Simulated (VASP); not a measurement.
# TaAs (I4_1md) in VASP: electric field gradients with PBE

Aim: the electric field gradients of TaAs with PBE.

Program: VASP 6.6.1. These are calculated values, not measurements. Logs are shortened: lines on timing, memory, paths and dates and some standing lists are left out, and cuts for length are marked.

### 1 The cell of the first run

Symmetry: I4_1md, No. 109, tetragonal system. Conventional cell: a = 3.444 Å, b = 3.444 Å, c = 11.736 Å, α = 90.00°, β = 90.00°, γ = 90.00°. Within 3.5 Å of Ta (site symmetry 2mm) lie 6 As at 2.61 to 2.62 Å and 8 Ta at 3.40 to 3.44 Å. Within 3.5 Å of As (site symmetry 2mm) lie 6 Ta at 2.61 to 2.62 Å and 8 As at 3.40 to 3.44 Å.

### 2 Electric field gradients, PBE

Input file INCAR:

```
SYSTEM = TaAs
  PREC = Accurate
  ENCUT = 400
  EDIFF = 1E-8
  ISMEAR = 1
  SIGMA = 0.1
  LREAL = .FALSE.
  LASPH = .TRUE.
  NELM = 120
  ALGO = Normal
  ISIF = 2
  LWAVE = .FALSE.
  LCHARG = .FALSE.
  GGA = PE
  LEFG = .TRUE.
  NBANDS = 24
  GGA_COMPAT = .FALSE.
```

Input file KPOINTS:

```
Automatic mesh
0
G
  14 14 14
  0 0 0
```

Input file POSCAR:

```
TaAs
1.0
   -1.7218100000      1.7218100000      5.8679400000
    1.7218100000     -1.7218100000      5.8679400000
    1.7218100000      1.7218100000     -5.8679400000
Ta As
2 2
Direct
    0.4999700000      0.9999700000      0.5000000000
    0.7499700000      0.7499700000      0.0000000000
    0.0826300000      0.5826300000      0.5000000000
    0.3326300000      0.3326300000      0.0000000000
```

Potentials or basis: VASP PAW PBE potentials, release 64 (Ta_pv, As).

Started as:

```console
$ cat potpaw_PBE.64/Ta_pv/POTCAR potpaw_PBE.64/As/POTCAR > POTCAR
$ mpirun -np 1 vasp_std > vasp.out
```

OUTCAR:

```text
SYSTEM = TaAs
   PREC = Accurate
   ENCUT = 400
   EDIFF = 1E-8
   ISMEAR = 1
   LREAL = .FALSE.
   LASPH = .TRUE.
   NELM = 120
   ISIF = 2
   GGA = PE

 ion  position               nearest neighbor table
   1  0.500  1.000  0.500-   4 2.61   4 2.61   3 2.62   3 2.62   3 2.62   3 2.62   2 3.40   2 3.40
                             2 3.40   2 3.40
   2  0.750  0.750  0.000-   3 2.61   3 2.61   4 2.62   4 2.62   4 2.62   4 2.62   1 3.40   1 3.40
                             1 3.40   1 3.40
   3  0.083  0.583  0.500-   2 2.61   2 2.61   1 2.62   1 2.62   1 2.62   1 2.62
   4  0.333  0.333  0.000-   1 2.61   1 2.61   2 2.62   2 2.62   2 2.62   2 2.62

  LATTYP: Found a body centered tetragonal cell.
 ALAT       =     3.4436200000
 C/A-ratio  =     3.4080066906

  Lattice vectors:

 A1 = (  -1.7218100000,   1.7218100000,   5.8679400000)
 A2 = (   1.7218100000,  -1.7218100000,   5.8679400000)
 A3 = (   1.7218100000,   1.7218100000,  -5.8679400000)

Analysis of symmetry for initial positions (statically):
=====================================================================
 Subroutine PRICEL returns:
 Original cell was already a primitive cell.

 Routine SETGRP: Setting up the symmetry group for a
 body centered tetragonal supercell.

 Subroutine GETGRP returns: Found  8 space group operations
 (whereof  4 operations were pure point group operations)
 out of a pool of 16 trial point group operations.

The static configuration has the point symmetry C_2v.
 The point group associated with its full space group is C_4v.

Analysis of symmetry for dynamics (positions and initial velocities):
=====================================================================
 Subroutine PRICEL returns:
 Original cell was already a primitive cell.

 Routine SETGRP: Setting up the symmetry group for a
 body centered tetragonal supercell.

 Subroutine GETGRP returns: Found  8 space group operations
 (whereof  4 operations were pure point group operations)
 out of a pool of 16 trial point group operations.

The dynamic configuration has the point symmetry C_2v.
 The point group associated with its full space group is C_4v.

 Subroutine INISYM returns: Found  8 space group operations
 (whereof  4 operations are pure point group operations),
 and found     1 'primitive' translations

----------------------------------------------------------------------------------------

                                     Primitive cell

  volume of cell :      69.5851

  direct lattice vectors                    reciprocal lattice vectors
    -1.721810000  1.721810000  5.867940000     0.000000000  0.290392087  0.085208779
     1.721810000 -1.721810000  5.867940000     0.290392087  0.000000000  0.085208779
     1.721810000  1.721810000 -5.867940000     0.290392087  0.290392087  0.000000000

  length of vectors
     6.353107838  6.353107838  6.353107838     0.302635260  0.302635260  0.410676428

  position of ions in fractional coordinates (direct lattice)
     0.499970000  0.999970000  0.500000000
     0.749970000  0.749970000  0.000000000
     0.082630000  0.582630000  0.500000000
     0.332630000  0.332630000  0.000000000

  ion indices of the primitive-cell ions
   primitive index   ion index
                 1           1
                 2           2
                 3           3
                 4           4

----------------------------------------------------------------------------------------

 KPOINTS: Automatic mesh

Automatic generation of k-mesh.
 Grid dimensions read from file:
 generate k-points for:   14   14   14

 Generating k-lattice:

  Cartesian coordinates                     Fractional coordinates (reciprocal lattice)
     0.000000000  0.020742292  0.006086341     0.071428571  0.000000000  0.000000000
     0.020742292  0.000000000  0.006086341     0.000000000  0.071428571  0.000000000
     0.020742292  0.020742292  0.000000000     0.000000000  0.000000000  0.071428571

[... 40 lines left out ...]
   total plane-waves  NPLWV =  74088
   dimension x,y,z NGX =    42 NGY =   42 NGZ =   42
   dimension x,y,z NGXF=    84 NGYF=   84 NGZF=   84
   ions per type =               2   2
   NGX,Y,Z   is equivalent  to a cutoff of  10.99, 10.99, 10.99 a.u.
   NGXF,Y,Z  is equivalent  to a cutoff of  21.98, 21.98, 21.98 a.u.
 SYSTEM =  TaAs
   PREC   = accura    normal or accurate (medium, high low for compatibility)
   ISTART =      0    job   : 0-new  1-cont  2-samecut
   ICHARG =      2    charge: 1-file 2-atom 10-const
   ISPIN  =      1    spin polarized calculation?
   LNONCOLLINEAR =      F non collinear calculations
   LSORBIT =      F    spin-orbit coupling
   LASPH  =      T    aspherical Exc in radial PAW
   ENCUT  =  400.0 eV  29.40 Ry    5.42 a.u.  10.36 10.36 10.36*2*pi/ulx,y,z
   NELM   =    120;   NELMIN=  2; NELMDL= -5     # of ELM steps
   EDIFF  = 0.1E-07   stopping-criterion for ELM
   LREAL  =      F    real-space projection
   EDIFFG = 0.1E-06   stopping-criterion for IOM
   NSW    =      0    number of steps for IOM
   IBRION =     -1    ionic relax: 0-MD 1-quasi-New 2-CG
   NFREE  =      0    steps in history (QN), initial steepest desc. (CG)
   ISIF   =      2    stress and relaxation
   ISYM   =      2    0-nonsym 1-usesym 2-fastsym
   POTIM  = 0.5000    time-step for ionic-motion
   TEBEG  =    0.0;   TEEND  =   0.0 temperature during run
   PSTRESS=    0.0 pullay stress
   NELECT =      32.0000    total number of electrons
   NUPDOWN=      -1.0000    fix difference up-down
   EMIN   =  10.00;   EMAX   =-10.00  energy-range for DOS
   EFERMI =   0.00;   METHOD = LEGACY
   ISMEAR =     1;   SIGMA  =   0.10  broadening in eV -4-tet -1-fermi 0-gaus
   EFERMI_NEDOS =   21; number of points for ismear=-14 and -15
   IALGO  =     38    algorithm
   IMIX   =      4    mixing-type and parameters
     AMIX     =   0.40;   BMIX     =  1.00
     AMIX_MAG =   1.60;   BMIX_MAG =  1.00
  volume/ion in A,a.u.               =      17.40       117.40
  Fermi-wavevector in a.u.,A,eV,Ry     =   1.263629  2.387912 21.725202  1.596757
  Thomas-Fermi vector in A             =   2.396976
   LORBIT       =      0    0 simple, 1 ext, 2 COOP (PROOUT), +10 PAW based schemes
   GGA     = PE    functional components
   LHFCALC =     F    Hartree Fock is set to
   AEXX    =    0.0000 exact exchange contribution
   IVDW    =     0    specifies the selected vdW correction
   LEPSILON=     F    determine dielectric tensor
   LRPA    =     F    only Hartree local field effects (RPA)
 non-spin polarized calculation
 Methfessel and Paxton  Order N= 1 SIGMA  =   0.10
  energy-cutoff  :      400.00
  volume of cell :       69.59
 maximum number of plane-waves:      1283
 NGX is ok and might be reduce to    42

 number of electron      31.9999995 magnetization

 Free energy of the ion-electron system (eV)
  ---------------------------------------------------
  ext. energy  EPLUGINS =         0.00000000
  ---------------------------------------------------
  free energy    TOTEN  =       -35.10631122 eV

  energy without entropy =      -35.10657001  energy(sigma->0) =      -35.10639749

 E-fermi :   6.9758     XC(G=0): -11.9089

 val. band max:        6.9471355835   @ k =  -0.2143   0.5000   0.2143
 cond. band min:       6.9909590437   @ k =  -0.2143   0.2857   0.2143
 fundamental gap:      0.0438234602
 Fermi energy:         6.9757802288

 k-point     1 :       0.0000    0.0000    0.0000
  band No.  band energies     occupation
      1     -28.0092      2.00000
      2     -27.9647      2.00000
      3     -27.9647      2.00000
      4     -27.8175      2.00000
      5     -27.8175      2.00000
      6     -27.7731      2.00000
[... 637 lines left out ...]
     23      11.6603      0.00000
     24      12.4580      0.00000

 [... further k-points ...]
[... 5 lines left out ...]
  --------------------------------------------------------------------------------------
  -------------------------------------------------------------------------------------
  Total        1.2787545      1.2787545      0.7729957      0.0000000      0.0000000      0.0000000
  in kB       29.4429733     29.4429733     17.7980148      0.0000000      0.0000000      0.0000000
  external PRESSURE =      25.5613205 kB  Pullay stress =       0.0000000 kB

 VOLUME and BASIS-vectors are now :
 -----------------------------------------------------------------------------
  energy-cutoff  :      400.00
  volume of cell :       69.59
      direct lattice vectors                 reciprocal lattice vectors
    -1.721810000  1.721810000  5.867940000     0.000000000  0.290392087  0.085208779
     1.721810000 -1.721810000  5.867940000     0.290392087  0.000000000  0.085208779
     1.721810000  1.721810000 -5.867940000     0.290392087  0.290392087  0.000000000

 POSITION                                       TOTAL-FORCE (eV/Angst)
 -----------------------------------------------------------------------------------
      1.72181      0.00000      5.86759         0.000000     -0.000000      0.025467
      0.00000      0.00000      8.80156        -0.000000      0.000000      0.025467
      1.72181      0.00000      0.96974         0.000000      0.000000     -0.025467
      0.00000      0.00000      3.90371        -0.000000     -0.000000     -0.025467
 -----------------------------------------------------------------------------------
    total drift:                                0.000000      0.000000      0.000163

  FREE ENERGIE OF THE ION-ELECTRON SYSTEM (eV)
  ---------------------------------------------------
  free  energy   TOTEN  =       -35.1063112219 eV

  energy  without entropy=      -35.1065700139  energy(sigma->0) =      -35.10639749

 Electric field gradients (V/A^2)
---------------------------------------------------------------------
 ion       V_xx      V_yy      V_zz      V_xy      V_xz      V_yz
---------------------------------------------------------------------
   1       9.337   -22.014    12.677     0.001     0.001     0.001
   2     -22.014     9.337    12.677     0.001     0.001     0.001
   3      -6.209   -13.732    19.941    -0.000    -0.000    -0.000
   4     -13.732    -6.209    19.941    -0.000    -0.000    -0.000
---------------------------------------------------------------------

 Electric field gradients after diagonalization (V/A^2)
 (convention: |V_zz| > |V_xx| > |V_yy|)
----------------------------------------------------------------------
 ion       V_xx      V_yy      V_zz     asymmetry (V_yy - V_xx)/ V_zz
----------------------------------------------------------------------
   1      12.677     9.337   -22.014       0.152
   2      12.677     9.337   -22.014       0.152
   3     -13.732    -6.209    19.941       0.377
   4     -13.732    -6.209    19.941       0.377
----------------------------------------------------------------------

           NMR quadrupolar parameters

 Cq : quadrupolar parameter    Cq=e*Q*V_zz/h
 eta: asymmetry parameters     (V_yy - V_xx)/ V_zz
 Q  : nuclear electric quadrupole moment in mb (millibarn)
----------------------------------------------------------------------
 ion       Cq(MHz)       eta       Q (mb)
----------------------------------------------------------------------
   1      -0.053       0.152       1.000
   2      -0.053       0.152       1.000
   3       0.048       0.377       1.000
   4       0.048       0.377       1.000
----------------------------------------------------------------------
```

Run time: 12 min. Hardware: 1 thread of Intel Xeon 8259CL, shared host; peak memory 0.44 GiB.

What came out:

```yaml
Free_energy: -35.1063 eV
Pressure: 2.6 GPa
Largest_force: 0.025 eV/Å
Band_gap_on_the_k_mesh: 0.04 eV (least direct gap 0.07 eV)
Largest_electric_field_gradient_by_atom: Ta -22.0; As +19.9 V/Å²
```

Forces in eV/Å, atoms in the order of the input:
```
Ta   0.000  0.000  0.025
Ta   0.000  0.000  0.025
As   0.000  0.000 -0.025
As   0.000  0.000 -0.025
```

Electric field gradients, principal values (V/Å²):
```
atom   least   middle  greatest (by size)
1 Ta   9.337   12.677             -22.014
2 Ta   9.337   12.677             -22.014
3 As  -6.209  -13.732              19.941
4 As  -6.209  -13.732              19.941
```

Caveat: without QUAD_EFG the Cq values of the log hold for a quadrupole moment of 1 mb, not for the nuclei; spin-orbit coupling is left out, which moves the levels of the heavy elements.
